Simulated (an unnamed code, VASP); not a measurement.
C: VASP beside the unnamed code

```
CELL_PARAMETERS angstrom
2.45617 0.00000 0.00000
-1.22809 2.12711 0.00000
0.00000 0.00000 8.52380
ATOMIC_POSITIONS crystal
C 0.33333 0.66667 0.00000
C 0.66667 0.33333 0.00000
```

Alike in both runs: task relaxation of cell and atoms; functional LDA; k mesh 15 × 15 × 4; no spin polarisation.

```csv
,VASP,unnamed code
version,VASP 6.6.1,unnamed code
potentials or method,"VASP PAW LDA potentials, release 64 (C_h), cutoff 1300 eV","plane waves, PAW"
occupations,"fermi-dirac, width 0.1 eV",fermi-dirac
valence electrons in the cell,8,8
```

The unnamed code gave:

- relaxed volume (Å³/atom): 22.06
- relaxed length of the cell vector where the two differ most in proportion (Å): 2.445

Q: What did VASP give for the same quantities?

A: Relaxed volume (Å³/atom): 22.08; relaxed length of the cell vector where the two differ most in proportion (Å): 2.446.

LDA's correlation is that of Perdew and Zunger in VASP and of Perdew and Wang (1992) in the unnamed code.
